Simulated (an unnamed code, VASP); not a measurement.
## Two plane-wave programs on ZnSe

File INCAR:

```
PREC = Accurate
ENCUT = 400
EDIFF = 1E-6
ISMEAR = 0
SIGMA = 0.05
LREAL = False
LASPH = True
NELM = 120
ALGO = Normal
ISIF = 2
LWAVE = False
LCHARG = True
LDIPOL = True
IDIPOL = 3
DIPOL = 0.5 0.5 0.357
GGA = PE
IVDW = 12
LELF = True
LVHAR = True
LVACPOTAV = True
NBANDS = 26
GGA_COMPAT = False
NELMDL = -8
```

The input KPOINTS:

```
Automatic mesh
0
Gamma
  9 9 1
```

POSCAR

```
ZnSe
1.0
    4.0653987219      0.0000000000      0.0000000000
   -2.0326993610      3.5207385697      0.0000000000
    0.0000000000      0.0000000000     18.0124953652
Zn Se
2 2
Direct
    0.3333333333      0.6666666667      0.2640526804
    0.3333333333      0.6666666667      0.4642607921
    0.6666666667      0.3333333333      0.2498265737
    0.6666666667      0.3333333333      0.4500346853
```

Input for the unnamed code:

```yaml
crystal:
  lattice:
    - [4.0653987219, 0.0, 0.0]
    - [-2.032699361, 3.5207385697, 0.0]
    - [0.0, 0.0, 18.0124953652]
  atoms:
    - { symbol: Zn, position: [0.3333333333, 0.6666666667, 0.2640526804] }
    - { symbol: Se, position: [0.6666666667, 0.3333333333, 0.2498265737] }
    - { symbol: Zn, position: [0.3333333333, 0.6666666667, 0.4642607921] }
    - { symbol: Se, position: [0.6666666667, 0.3333333333, 0.4500346853] }
basis:
  ecutwfc: 420
kpoints:
  mp_grid: { grid: [9, 9, 1] }
hamiltonian:
  xc: pbe
  pseudopotentials: { kind: paw, paw: { folder: soft_1 } }
  dispersion: d3bj
scf:
  occupations: { method: gaussian, width: 0.05 }
output:
  forces: true
  eigenvalues: true
efield:
  axis: 3
  dipole_correction: true
  ramp_width: 0.04
```

Alike in both runs: task single point; functional PBE; dispersion D3(BJ); k mesh 9 × 9 × 1; occupations gaussian, width 0.05 eV; no spin polarisation.

|  | VASP | unnamed code |
| --- | --- | --- |
| version | VASP 6.6.1 | unnamed code |
| potentials or method | VASP PAW PBE potentials, release 64 (Zn, Se), cutoff 400 eV | scalar-relativistic, plane waves, PAW |
| valence electrons in the cell | 36 | 56 |

```csv
,VASP,unnamed code,unnamed code less VASP
gap on the k mesh at the Fermi level (eV),0.78,0.78,+0.001
least direct gap on the mesh (eV),1.20,1.20,-0.001
rms of the force components (eV/Å),0.150,0.149,-0.0012
```

VASP's potentials hold 36 valence electrons a cell and the unnamed code's 56, so a difference there can come from the potentials and not from the codes.

How long it took:

|  | unnamed code | VASP |
| --- | --- | --- |
| wall time | 6.2 s | not given |
| run on | 1 thread | 1 core |
| processor | Intel Xeon 6975P-C (Granite Rapids) | Intel Xeon 6975P-C (Granite Rapids) |
| launch command | `dft run input.yaml --threads 1 --pin off --max-ram 3072MiB --backend cpu --events-out ev --progress --plain --runs-dir out` | `mpirun -np 1 vasp_std > vasp.out` |

Each time is that of a single run on a host shared with other jobs, which can slow it. A run may also have computed things that aren't shown. The unnamed code was a development build. These times show the scale of the cost.
